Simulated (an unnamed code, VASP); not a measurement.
# Two plane-wave programs on Mo2As

```
CELL_PARAMETERS angstrom
4.48359 0.00000 0.00000
0.00000 6.05759 0.00000
0.00000 0.00000 4.05716
ATOMIC_POSITIONS crystal
Mo 0.20637 0.38207 0.00000
Mo 0.79363 0.61793 0.00000
Mo 0.70637 0.11793 0.50000
Mo 0.29363 0.88207 0.50000
As 0.00000 0.00000 0.00000
As 0.50000 0.50000 0.50000
```

Alike in both runs: task relaxation of cell and atoms; functional PBE; k mesh 8 × 6 × 10; occupations gaussian, width 0.1 eV; no spin polarisation.

```csv
,VASP,unnamed code
version,VASP 6.6.1,unnamed code
potentials or method,"VASP PAW PBE potentials, release 64 (Mo_sv, As)","scalar-relativistic, plane waves, PAW"
plane-wave cutoff (eV),600,420
valence electrons in the cell,66,86
```

The unnamed code gave:

| Item | Value |
| --- | --- |
| gap on the k mesh at the Fermi level, each at its own relaxed structure (eV) | none |
| relaxed volume (Å³/atom) | 18.37 |
| relaxed length of the cell vector where the two differ most in proportion (Å) | 4.477 |

**Question.** Which values does VASP return?

**Answer.** gap on the k mesh at the Fermi level, each at its own relaxed structure (eV): none; relaxed volume (Å³/atom): 18.41; relaxed length of the cell vector where the two differ most in proportion (Å): 4.486.

A gap of «none» marks a metal or a gap that the smearing closes. VASP's potentials hold 66 valence electrons a cell and the unnamed code's 86, so a difference there can come from the potentials and not from the codes.

How long it took:

- unnamed code: 175 s of wall time on 1 thread of an Arm Neoverse V1, started by `dft run input.yaml --threads 1 --pin off --max-ram 2560MiB --backend cpu --events-out ev --progress --plain --runs-dir out`.

Each time is that of a single run on a shared host, so it is rough. The unnamed code's time covers its whole relaxation, of 4 steps. The unnamed code was a development build.
